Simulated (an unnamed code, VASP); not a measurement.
SnTe2: VASP beside the unnamed code

```
CELL_PARAMETERS angstrom
6.95857 0.00000 0.00000
0.00000 6.95857 0.00000
0.00000 0.00000 4.41791
ATOMIC_POSITIONS crystal
Sn 0.00000 0.00000 0.00000
Sn 0.50000 0.50000 0.50000
Te 0.30235 0.30235 0.00000
Te 0.19765 0.80235 0.50000
Te 0.80235 0.19765 0.50000
Te 0.69765 0.69765 0.00000
```

Alike in both runs: task single point; functional PBE-based screened hybrid with 75 % exact exchange with a share of 0.75 of exact exchange and HFSCREEN = 0.5; k mesh 2 × 2 × 4; occupations fermi-dirac, width 0.02 eV; no spin polarisation.

|  | VASP | unnamed code |
| --- | --- | --- |
| version | VASP 6.6.1 | unnamed code |
| potentials or method | VASP PAW PBE potentials, release 64 (Sn_d, Te) | plane waves |
| plane-wave cutoff (eV) | 520 | 420 |
| valence electrons in the cell | 52 | 92 |

|  | VASP | unnamed code | unnamed code less VASP |
| --- | --- | --- | --- |
| pressure (GPa) | -3.1 | -2.4 | +0.71 |
| traceless stress, the component that is largest in VASP (GPa) | -1.05 | -0.90 | +0.142 |
| rms of the force components (eV/Å) | 0.222 | 0.203 | -0.0189 |

VASP's potentials were made for PBE, not for PBE-based screened hybrid with 75 % exact exchange. Atom by atom the forces differ by 0.019 eV/Å (rms over components). VASP's potentials hold 52 valence electrons a cell and the unnamed code's 92, so a difference there can come from the potentials and not from the codes. The unnamed code's warnings: stress exchange threshold loose, stress scf threshold loose.

The k mesh is coarse, so the values compare programs but aren't converged. Neither program's run includes spin-orbit coupling.

Run times:

- unnamed code: 97 s of wall time on 4 threads of an Arm Neoverse N1, started by `dft run input.yaml --threads 4 --pin off --max-ram 4608MiB --backend cpu --events-out ev --progress --plain --runs-dir out`.

Each time is that of a single run on a shared host, so it is rough. A run may also have computed things that aren't shown. The unnamed code was a development build. These times show the scale of the cost.
